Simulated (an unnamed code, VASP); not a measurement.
## ZrO2: VASP beside the unnamed code

```xyz
3
Lattice="-1.6863 2.1744 2.3852 1.6863 -2.1744 2.3852 1.6863 2.1744 -2.3852" Properties=species:S:1:pos:R:3 pbc="T T T"
Zr    0.0000    0.0000    0.0000
O     1.6863    1.6144    0.0000
O     0.0000    0.5600    2.3852
```

Change from the starting cell: species swapped into the CaC2 type (Immm, No. 71).

Alike in both runs: task single point; functional PBE; k mesh 6 × 6 × 6; occupations gaussian, width 0.1 eV; no spin polarisation.

|  | VASP | unnamed code |
| --- | --- | --- |
| version | VASP 6.6.1 | unnamed code |
| potentials or method | VASP PAW PBE potentials, release 64 (Zr_sv, O), cutoff 520 eV | scalar-relativistic, plane waves, PAW |
| valence electrons in the cell | 24 | 24 |

|  | VASP | unnamed code | unnamed code less VASP |
| --- | --- | --- | --- |
| gap on the k mesh at the Fermi level (eV) | none | none | - |
| rms of the force components (eV/Å) | 12.150 | 10.737 | -1.4126 |

Atom by atom the forces differ by 1.413 eV/Å (rms over components). A gap of «none» marks a metal or a gap that the smearing closes. The functional is the same, so the differences come from potentials, cutoffs and numerics.

The k mesh is coarse, so the values compare programs but aren't converged. Noted on VASP's run: the standard files for N, O and F lose accuracy on very short bonds.

Cost of the runs:

|  | VASP | unnamed code |
| --- | --- | --- |
| wall time | not given | 1.7 s |
| run on | 1 core | 1 thread |
| processor | Intel Xeon 6975P-C | Arm Neoverse V1 |
| launch command | `mpirun -np 1 vasp_std > vasp.out` | `dft run input.yaml --threads 1 --pin off --max-ram 2560MiB --backend cpu --events-out ev --progress --plain --runs-dir out` |

Each time is that of a single run on a host shared with other jobs, which can slow it. A time includes anything else that the run computed. The unnamed code was a development build.
